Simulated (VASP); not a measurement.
CrMo3, 4 atoms in the cell. The structure is cubic, space group Pm-3m (No. 221). The conventional cell has a = 3.878 Å, b = 3.878 Å, c = 3.878 Å, α = 90.00°, β = 90.00°, γ = 90.00°. Within 3.6 Å of Mo (site symmetry 4/mmm) lie 8 Mo at 2.74 Å and 4 Cr at 2.74 Å. Cr (site symmetry m-3m) has 12 Mo at 2.74 Å within 3.6 Å. 

| Item | Value |
| --- | --- |
| Program | VASP 6.6.1 |
| Task | single point |
| Functional | PBEsol |
| Potentials or basis | VASP PAW PBE potentials, release 64 (Mo_sv, Cr_pv) |
| Cutoff | 520 eV |
| k mesh | 12 × 12 × 12 |
| Occupations | gaussian, width 0.1 eV |
| Spin | collinear spin, ferromagnetic start |
| Starting moments | [0.19, 0.19, 0.19, 2.33] μB |
| Fixed moment | 3 μB |
| Dipole correction | no |
| Further INCAR settings | ALGO = Fast; EDIFF = 1e-06; NBANDS = 39 |

Potentials or basis: VASP PAW PBE potentials, release 64 (Mo_sv, Cr_pv).

Command:

```console
$ cat potpaw_PBE.64/Mo_sv/POTCAR potpaw_PBE.64/Cr_pv/POTCAR > POTCAR
$ mpirun -np 1 vasp_std > vasp.out
```

Hardware: 1 thread of Intel Xeon 8481C, with other jobs on the host.

**Question.** Estimate the wall time of this run.

**Answer.** Run time: 8.8 min on 1 thread of Intel Xeon 8481C (shared host), peak memory 0.38 GiB. Counts: scf iterations 18, k points 84.
